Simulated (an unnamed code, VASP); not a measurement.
## Two plane-wave programs on Ir

File INCAR:

```
SYSTEM = Ir
PREC = Accurate
ENCUT = 520
EDIFF = 1E-6
ISMEAR = 1
SIGMA = 1.0
LREAL = .False.
LASPH = .True.
NELM = 80
ALGO = Normal
ISIF = 2
LWAVE = .False.
LCHARG = .False.
GGA = CA
NBANDS = 10
```

File KPOINTS:

```
Automatic mesh
0
Gamma
  14 14 14
  0 0 0
```

Contents of POSCAR:

```
Ir
1.0
    0.0000000000      1.9060927672      1.9060927672
    1.9060927672      0.0000000000      1.9060927672
    1.9060927672      1.9060927672      0.0000000000
Ir
1
Direct
    0.0000000000      0.0000000000      0.0000000000
```

Input for the unnamed code:

```yaml
crystal:
  lattice:
    - [0.0, 1.9060927672, 1.9060927672]
    - [1.9060927672, 0.0, 1.9060927672]
    - [1.9060927672, 1.9060927672, 0.0]
  atoms:
    - { symbol: Ir, position: [0.0, 0.0, 0.0] }
hamiltonian:
  xc: lda
  pseudopotentials:
    kind: paw
    paw:
      Ir: "pseudopotentials/Ir.paw"
basis:
  ecutwfc: 420
  fft_grid_basis: typed
kpoints:
  mp_grid: { grid: [14, 14, 14], shift: [0, 0, 0] }
magnetization:
  spin_polarized: false
scf:
  occupations: { method: methfessel_paxton, width: 1.0 }
  lower_state_search: "off"
output:
  stress: true
  write_density: true
  write_potential: true
  elf: true
  volumetric_format: npy
```

Alike in both runs: task single point; functional LDA; k mesh 14 × 14 × 14; occupations methfessel-paxton of order 1, width 1 eV; no spin polarisation.

|  | VASP | unnamed code |
| --- | --- | --- |
| version | VASP 6.6.1 | unnamed code |
| potentials or method | VASP PAW LDA potentials, release 64 (Ir), cutoff 520 eV | plane waves (420 eV) with PAW, scalar-relativistic |
| valence electrons in the cell | 9 | 17 |

The unnamed code gave:

- pressure (GPa): -0.1

What did VASP give for the same quantities?

Pressure (GPa): 2.5.

LDA's correlation is that of Perdew and Zunger in VASP and of Perdew and Wang (1992) in the unnamed code. VASP's potentials hold 9 valence electrons a cell and the unnamed code's 17, so a difference there can come from the potentials and not from the codes.

Spin-orbit coupling is off throughout.

How long it took:

|  | unnamed code | VASP |
| --- | --- | --- |
| wall time | 0.81 s | not given |
| run on | 2 threads | 1 core |
| processor | Arm Neoverse V2 | Intel Xeon 6975P-C |
| launch command | `dft run input.yaml --threads 2 --pin off --max-ram 5120MiB --backend cpu --events-out ev --progress --plain --runs-dir out` | `mpirun -np 1 vasp_std > vasp.out` |

Each run was timed once on a host shared with other jobs, which can slow it. A time includes anything else that the run computed. The unnamed code was a development build. These times show the scale of the cost.
